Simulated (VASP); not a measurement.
# Ta4Ge3 (P-42m) in VASP: single point with PBE

Aim: the single point of Ta4Ge3 with PBE.

Everything below comes from runs of VASP 6.6.1. Logs are shortened: lines on timing, memory, paths and dates and some standing lists are left out, and cuts for length are marked.

### Step 1. The cell of the first run

It takes space group P-42m (No. 111, tetragonal). Conventional cell: a = 5.149 Å, b = 5.149 Å, c = 6.351 Å, α = 90.00°, β = 90.00°, γ = 90.00°. Ta (site symmetry m) has 3 Ge at 2.46 to 3.19 Å and 3 Ta at 2.69 to 2.73 Å within 3.3 Å. Within 4.2 Å of Ge (site symmetry -42m) lie 6 Ge at 3.18 to 3.64 Å and 4 Ta at 3.19 Å. Ge (site symmetry -42m) has 4 Ta at 2.46 Å and 2 Ge at 3.18 Å within 3.3 Å. Ge (site symmetry -42m) has 4 Ta at 2.62 Å within 3.5 Å.

The cell was generated, and may not be a known phase.

### Step 2. Single point, PBE

The input, INCAR:

```
SYSTEM = Ta4Ge3
PREC = Accurate
ENCUT = 500
EDIFF = 1E-6
ISMEAR = 0
SIGMA = 0.2
LREAL = .FALSE.
LASPH = .TRUE.
NELM = 120
ALGO = Normal
ISIF = 2
LWAVE = .FALSE.
LCHARG = .FALSE.
GGA = PE
NBANDS = 52
GGA_COMPAT = .FALSE.
```

The input, KPOINTS:

```
Automatic mesh
0
G
  3 3 3
  0 0 0
```

The input, POSCAR:

```
Ta4Ge3
1.0
    5.1485116556      0.0000000000      0.0000000000
    0.0000000000      5.1485116556      0.0000000000
    0.0000000000      0.0000000000      6.3507857032
Ta Ge
4 3
Direct
    0.3128013583      0.3128013583      0.3521898345
    0.6871986417      0.6871986417      0.3521898345
    0.6871986417      0.3128013583      0.6478101655
    0.3128013583      0.6871986417      0.6478101655
    0.0000000000      0.0000000000      0.0000000000
    0.0000000000      0.0000000000      0.5000000000
    0.5000000000      0.5000000000      0.0000000000
```

Potentials or basis: VASP PAW PBE potentials, release 64 (Ta_pv, Ge_d).

The run is started by

```bash
> cat potpaw_PBE.64/Ta_pv/POTCAR potpaw_PBE.64/Ge_d/POTCAR > POTCAR
> mpirun -np 1 vasp_std > vasp.out
```

OUTCAR:

```text
SYSTEM = Ta4Ge3
   PREC = Accurate
   ENCUT = 500
   EDIFF = 1E-6
   ISMEAR = 0
   LREAL = .FALSE.
   LASPH = .TRUE.
   NELM = 120
   ISIF = 2
   GGA = PE

 ion  position               nearest neighbor table
   1  0.313  0.313  0.352-   6 2.46   7 2.62   3 2.69   4 2.69   2 2.73   5 3.19
   2  0.687  0.687  0.352-   6 2.46   7 2.62   3 2.69   4 2.69   1 2.73   5 3.19
   3  0.687  0.313  0.648-   6 2.46   7 2.62   1 2.69   2 2.69   4 2.73   5 3.19
   4  0.313  0.687  0.648-   6 2.46   7 2.62   1 2.69   2 2.69   3 2.73   5 3.19
   5  0.000  0.000  0.000-   1 3.19   2 3.19   3 3.19   4 3.19
   6  0.000  0.000  0.500-   1 2.46   2 2.46   3 2.46   4 2.46
   7  0.500  0.500  0.000-   1 2.62   2 2.62   3 2.62   4 2.62

  LATTYP: Found a simple tetragonal cell.
 ALAT       =     5.1485116556
 C/A-ratio  =     1.2335187580

  Lattice vectors:

 A1 = (   5.1485116556,   0.0000000000,   0.0000000000)
 A2 = (   0.0000000000,   5.1485116556,   0.0000000000)
 A3 = (   0.0000000000,   0.0000000000,   6.3507857032)

Analysis of symmetry for initial positions (statically):
=====================================================================
 Subroutine PRICEL returns:
 Original cell was already a primitive cell.

 Routine SETGRP: Setting up the symmetry group for a
 simple tetragonal supercell.

 Subroutine GETGRP returns: Found  8 space group operations
 (whereof  8 operations were pure point group operations)
 out of a pool of 16 trial point group operations.

The static configuration has the point symmetry D_2d.

Analysis of symmetry for dynamics (positions and initial velocities):
=====================================================================
 Subroutine PRICEL returns:
 Original cell was already a primitive cell.

 Routine SETGRP: Setting up the symmetry group for a
 simple tetragonal supercell.

 Subroutine GETGRP returns: Found  8 space group operations
 (whereof  8 operations were pure point group operations)
 out of a pool of 16 trial point group operations.

The dynamic configuration has the point symmetry D_2d.

 Subroutine INISYM returns: Found  8 space group operations
 (whereof  8 operations are pure point group operations),
 and found     1 'primitive' translations

----------------------------------------------------------------------------------------

                                     Primitive cell

  volume of cell :     168.3414

  direct lattice vectors                    reciprocal lattice vectors
     5.148511656  0.000000000  0.000000000     0.194230890  0.000000000  0.000000000
     0.000000000  5.148511656  0.000000000     0.000000000  0.194230890  0.000000000
     0.000000000  0.000000000  6.350785703     0.000000000  0.000000000  0.157460832

  length of vectors
     5.148511656  5.148511656  6.350785703     0.194230890  0.194230890  0.157460832

  position of ions in fractional coordinates (direct lattice)
     0.312801358  0.312801358  0.352189835
     0.687198642  0.687198642  0.352189835
     0.687198642  0.312801358  0.647810165
     0.312801358  0.687198642  0.647810165
     0.000000000  0.000000000  0.000000000
     0.000000000  0.000000000  0.500000000
     0.500000000  0.500000000  0.000000000

  ion indices of the primitive-cell ions
   primitive index   ion index
                 1           1
                 2           2
                 3           3
                 4           4
                 5           5
                 6           6
                 7           7

----------------------------------------------------------------------------------------

 KPOINTS: Automatic mesh

Automatic generation of k-mesh.
 Grid dimensions read from file:
 generate k-points for:    3    3    3

 Generating k-lattice:

  Cartesian coordinates                     Fractional coordinates (reciprocal lattice)
     0.064743630  0.000000000  0.000000000     0.333333333  0.000000000  0.000000000
     0.000000000  0.064743630  0.000000000     0.000000000  0.333333333  0.000000000
     0.000000000  0.000000000  0.052486944     0.000000000  0.000000000  0.333333333

  Length of vectors
     0.064743630  0.064743630  0.052486944

  Shift w.r.t. Gamma in fractional coordinates (k-lattice)
     0.000000000  0.000000000  0.000000000

 Subroutine IBZKPT returns following result:
 ===========================================

 Found      6 irreducible k-points:

 Following reciprocal coordinates:
            Coordinates               Weight
  0.000000  0.000000  0.000000      1.000000
  0.333333  0.000000  0.000000      4.000000
  0.333333  0.333333  0.000000      4.000000
  0.000000  0.000000  0.333333      2.000000
  0.333333  0.000000  0.333333      8.000000
  0.333333  0.333333  0.333333      8.000000
   k-points           NKPTS =      6   k-points in BZ     NKDIM =      6   number of bands    NBANDS=     52
   number of dos      NEDOS =    301   number of ions     NIONS =      7
   total plane-waves  NPLWV =  76800
   dimension x,y,z NGX =    40 NGY =   40 NGZ =   48
   dimension x,y,z NGXF=    80 NGYF=   80 NGZF=   96
   ions per type =               4   3
   NGX,Y,Z   is equivalent  to a cutoff of  12.92, 12.92, 12.57 a.u.
   NGXF,Y,Z  is equivalent  to a cutoff of  25.83, 25.83, 25.13 a.u.
 SYSTEM =  Ta4Ge3
   PREC   = accura    normal or accurate (medium, high low for compatibility)
   ISTART =      0    job   : 0-new  1-cont  2-samecut
   ICHARG =      2    charge: 1-file 2-atom 10-const
   ISPIN  =      1    spin polarized calculation?
   LNONCOLLINEAR =      F non collinear calculations
   LSORBIT =      F    spin-orbit coupling
   LASPH  =      T    aspherical Exc in radial PAW
   ENCUT  =  500.0 eV  36.75 Ry    6.06 a.u.   9.39  9.39 11.58*2*pi/ulx,y,z
   NELM   =    120;   NELMIN=  2; NELMDL= -5     # of ELM steps
   EDIFF  = 0.1E-05   stopping-criterion for ELM
   LREAL  =      F    real-space projection
   EDIFFG = 0.1E-04   stopping-criterion for IOM
   NSW    =      0    number of steps for IOM
   IBRION =     -1    ionic relax: 0-MD 1-quasi-New 2-CG
   NFREE  =      0    steps in history (QN), initial steepest desc. (CG)
   ISIF   =      2    stress and relaxation
   ISYM   =      2    0-nonsym 1-usesym 2-fastsym
   POTIM  = 0.5000    time-step for ionic-motion
   TEBEG  =    0.0;   TEEND  =   0.0 temperature during run
   PSTRESS=    0.0 pullay stress
   NELECT =      86.0000    total number of electrons
   NUPDOWN=      -1.0000    fix difference up-down
   EMIN   =  10.00;   EMAX   =-10.00  energy-range for DOS
   EFERMI =   0.00;   METHOD = LEGACY
   ISMEAR =     0;   SIGMA  =   0.20  broadening in eV -4-tet -1-fermi 0-gaus
   EFERMI_NEDOS =   21; number of points for ismear=-14 and -15
   IALGO  =     38    algorithm
   IMIX   =      4    mixing-type and parameters
     AMIX     =   0.40;   BMIX     =  1.00
     AMIX_MAG =   1.60;   BMIX_MAG =  1.00
  volume/ion in A,a.u.               =      24.05       162.29
  Fermi-wavevector in a.u.,A,eV,Ry     =   1.308712  2.473107 23.303061  1.712727
  Thomas-Fermi vector in A             =   2.439360
   LORBIT       =      0    0 simple, 1 ext, 2 COOP (PROOUT), +10 PAW based schemes
   GGA     = PE    functional components
   LHFCALC =     F    Hartree Fock is set to
   AEXX    =    0.0000 exact exchange contribution
   IVDW    =     0    specifies the selected vdW correction
   LEPSILON=     F    determine dielectric tensor
   LRPA    =     F    only Hartree local field effects (RPA)
 non-spin polarized calculation
 Gauss-broadening in eV      SIGMA  =   0.20
  energy-cutoff  :      500.00
  volume of cell :      168.34
 maximum number of plane-waves:      4281
 NGX is ok and might be reduce to    40

 number of electron      86.0000026 magnetization

 Free energy of the ion-electron system (eV)
  ---------------------------------------------------
  ext. energy  EPLUGINS =         0.00000000
  ---------------------------------------------------
  free energy    TOTEN  =       -54.22821371 eV

  energy without entropy =      -54.09013586  energy(sigma->0) =      -54.15917479

 E-fermi :   3.6427     XC(G=0): -10.4285

 val. band max:        3.6407153643   @ k =   0.3333   0.3333   0.0000
 cond. band min:       3.7078327141   @ k =   0.0000   0.0000   0.3333
 fundamental gap:      0.0671173497
 Fermi energy:         3.6427082745

 k-point     1 :       0.0000    0.0000    0.0000
  band No.  band energies     occupation
      1     -31.1425      2.00000
      2     -30.7891      2.00000
      3     -30.7600      2.00000
      4     -30.7600      2.00000
      5     -30.7116      2.00000
      6     -30.7104      2.00000
[... 44 lines left out ...]
     51       6.7291      0.00000
     52       6.7435      0.00000

 k-point     2 :       0.3333    0.0000    0.0000
  band No.  band energies     occupation
      1     -31.1396      2.00000
      2     -30.7988      2.00000
      3     -30.7830      2.00000
      4     -30.7704      2.00000
      5     -30.7030      2.00000
      6     -30.6765      2.00000
[... 44 lines left out ...]
     51       6.4899      0.00000
     52       6.8066      0.00000

 k-point     3 :       0.3333    0.3333    0.0000
  band No.  band energies     occupation
      1     -31.1392      2.00000
      2     -30.8165      2.00000
      3     -30.7930      2.00000
      4     -30.7918      2.00000
      5     -30.6818      2.00000
      6     -30.6617      2.00000
[... 44 lines left out ...]
     51       6.0986      0.00000
     52       6.6300      0.00000

 k-point     4 :       0.0000    0.0000    0.3333
  band No.  band energies     occupation
      1     -31.1423      2.00000
      2     -30.7925      2.00000
      3     -30.7599      2.00000
      4     -30.7599      2.00000
      5     -30.7102      2.00000
      6     -30.7073      2.00000
[... 44 lines left out ...]
     51       6.4030      0.00000
     52       6.8387      0.00000

 k-point     5 :       0.3333    0.0000    0.3333
  band No.  band energies     occupation
      1     -31.1395      2.00000
      2     -30.8022      2.00000
      3     -30.7828      2.00000
      4     -30.7704      2.00000
      5     -30.7004      2.00000
      6     -30.6748      2.00000
[... 44 lines left out ...]
     51       6.5167      0.00000
     52       6.8772      0.00000

 k-point     6 :       0.3333    0.3333    0.3333
  band No.  band energies     occupation
      1     -31.1391      2.00000
      2     -30.8198      2.00000
      3     -30.7929      2.00000
      4     -30.7917      2.00000
      5     -30.6775      2.00000
      6     -30.6615      2.00000
[... 44 lines left out ...]
     51       6.3826      0.00000
     52       6.3845      0.00000

------------------------ aborting loop because EDIFF is reached ----------------------------------------

  FORCE on cell =-STRESS in cart. coord.  units (eV):
  Direction    XX          YY          ZZ          XY          YZ          ZX
  --------------------------------------------------------------------------------------
  -------------------------------------------------------------------------------------
  Total       -0.0086812     -0.0086812      0.8782044      0.0000000      0.0000000      0.0000000
  in kB       -0.0826223     -0.0826223      8.3582497      0.0000000      0.0000000      0.0000000
  external PRESSURE =       2.7310017 kB  Pullay stress =       0.0000000 kB

 VOLUME and BASIS-vectors are now :
 -----------------------------------------------------------------------------
  energy-cutoff  :      500.00
  volume of cell :      168.34
      direct lattice vectors                 reciprocal lattice vectors
     5.148511656  0.000000000  0.000000000     0.194230890  0.000000000  0.000000000
     0.000000000  5.148511656  0.000000000     0.000000000  0.194230890  0.000000000
     0.000000000  0.000000000  6.350785703     0.000000000  0.000000000  0.157460832

 POSITION                                       TOTAL-FORCE (eV/Angst)
 -----------------------------------------------------------------------------------
      1.61046      1.61046      2.23668         0.034014      0.034014     -0.004664
      3.53805      3.53805      2.23668        -0.034014     -0.034014     -0.004664
      3.53805      1.61046      4.11410        -0.034014      0.034014      0.004664
      1.61046      3.53805      4.11410         0.034014     -0.034014      0.004664
      0.00000      0.00000      0.00000         0.000000      0.000000      0.000000
      0.00000      0.00000      3.17539        -0.000000      0.000000      0.000000
      2.57426      2.57426      0.00000         0.000000      0.000000      0.000000
 -----------------------------------------------------------------------------------
    total drift:                               -0.000000     -0.000000     -0.000000

  FREE ENERGIE OF THE ION-ELECTRON SYSTEM (eV)
  ---------------------------------------------------
  free  energy   TOTEN  =       -54.2282137137 eV

  energy  without entropy=      -54.0901358623  energy(sigma->0) =      -54.15917479
```

Wall time 61 s (1 thread of Intel Xeon 8481C, shared host); peak memory 0.27 GiB.

Results:

- Free energy: -54.2282 eV
- Pressure: 0.3 GPa
- Largest force: 0.048 eV/Å
- Band gap on the k mesh: zero (bands 43 and 44 overlap by 0.19 eV)

Forces on the atoms (eV/Å):
```
Ta   0.034  0.034 -0.005
Ta  -0.034 -0.034 -0.005
Ta  -0.034  0.034  0.005
Ta   0.034 -0.034  0.005
Ge   0.000  0.000  0.000
Ge   0.000  0.000  0.000
Ge   0.000  0.000  0.000
```

Stress tensor (GPa, compression positive):
```
-0.01  0.00  0.00
 0.00 -0.01  0.00
 0.00  0.00  0.84
```

Caveat: the k points lie up to 0.41 Å⁻¹ apart; spin-orbit coupling is left out, which moves the levels of the heavy elements.

The gap in the log of VASP goes by the Fermi energy; the results here count the filled bands.